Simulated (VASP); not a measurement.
Wanted: the native input for a VASP 6.6.1 run.

| Property | Result |
| --- | --- |
| Task | relaxation of cell and atoms |
| Functional | PBE |
| Potentials or basis | VASP PAW PBE potentials, release 64 (Nb_sv, C) |
| Cutoff | 600 eV |
| k mesh | 6 × 6 × 4 |
| Occupations | gaussian, width 0.1 eV |
| Spin | no spin polarisation |
| Dipole correction | no |
| Further INCAR settings | ALGO = Normal; EDIFF = 1e-06; IBRION = 2; EDIFFG = -0.04; NSW = 90; ISIF = 3 |

The structure of NbC2 lies in POSCAR:

```
NbC2
1.0
    3.8035315789      0.0000000000      0.0000000000
   -1.9017657894      3.2939549714      0.0000000000
    0.0000000000      0.0000000000      5.7413489263
Nb C
2 4
Direct
    0.3333333333      0.6666666667      0.2500000000
    0.6666666667      0.3333333333      0.7500000000
    0.3333333333      0.6666666667      0.6330000044
    0.6666666667      0.3333333333      0.1330000044
    0.3333333333      0.6666666667      0.8669999956
    0.6666666667      0.3333333333      0.3669999956
```

The cell was generated, and may not be a known phase.

One way to write it, as run:

INCAR

```
  PREC = Accurate
  ENCUT = 600
  EDIFF = 1E-6
  ISMEAR = 0
  SIGMA = 0.1
  LREAL = False
  LASPH = True
  NELM = 60
  ALGO = Normal
  ISIF = 3
  LWAVE = False
  LCHARG = False
  GGA = PE
  IBRION = 2
  NSW = 90
  EDIFFG = -0.04
```

KPOINTS

```
Automatic mesh
0
Gamma
  6 6 4
```

Potentials or basis: VASP PAW PBE potentials, release 64 (Nb_sv, C).

The run is started by

```bash
$ cat potpaw_PBE.64/Nb_sv/POTCAR potpaw_PBE.64/C/POTCAR > POTCAR
$ mpirun -np 1 vasp_std > vasp.out
```

Results of the run:

* Relaxed volume: 12.14 Å³/atom
* Relaxed cell: a = 3.844 Å, b = 3.844 Å, c = 5.690 Å, α = 90.00°, β = 90.00°, γ = 120.00°
* Space group after relaxing (to 0.1 Å): P6_3/mmc (No. 194)
* Energy gained by relaxing: 2.7 meV/atom
* Ionic steps: 5
* Pressure after relaxing: 0.2 GPa
* Largest force after relaxing: 0.032 eV/Å
* Band gap on the k mesh: zero (bands 21 and 22 overlap by 1.83 eV)

It took 110 s on 1 thread of Intel(R) Xeon(R) 6975P-C (Granite Rapids), with other jobs on the host, peak memory 0.22 GiB.
